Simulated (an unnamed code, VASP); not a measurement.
# Two plane-wave programs on SrO

```
CELL_PARAMETERS angstrom
0.01927 2.56980 2.56980
2.56980 0.01927 2.56980
2.58907 2.58907 0.00000
ATOMIC_POSITIONS crystal
Sr 0.00000 0.00000 0.00000
O 0.50000 0.50000 0.50000
```

Change from the starting cell: strain +0.0150 x Voigt [0, 0, 0, 0, 0, 1], atoms carried along.

Alike in both runs: task single point; functional r2SCAN; k mesh 8 × 8 × 8; occupations gaussian, width 0.05 eV; no spin polarisation.

```csv
,VASP,unnamed code
version,VASP 6.6.1,unnamed code
potentials or method,"VASP PAW PBE potentials, release 64 (Sr_sv, O)","scalar-relativistic, plane waves, PAW"
plane-wave cutoff (eV),520,500
valence electrons in the cell,16,16
```

|  | VASP | unnamed code | unnamed code less VASP |
| --- | --- | --- | --- |
| gap on the k mesh at the Fermi level (eV) | 3.72 | 3.78 | +0.053 |
| least direct gap on the mesh (eV) | 3.81 | 3.85 | +0.041 |
| pressure (GPa) | 1.7 | 1.1 | -0.55 |
| traceless stress, the component that is largest in VASP (GPa) | -0.83 | -0.83 | 0.000 |

VASP's potentials were made for PBE, not for r2SCAN. The functional is the same, so the differences come from potentials, cutoffs and numerics.

Run times:

- unnamed code: 5 s of wall time on 1 thread of an Arm Neoverse V2, started by `dft run input.yaml --threads 1 --pin off --max-ram 2560MiB --backend cpu --events-out ev --progress --plain --runs-dir out`.

Each time is that of a single run on a host shared with other jobs, which can slow it. A time includes anything else that the run computed. The unnamed code was a development build. These times show the scale of the cost.
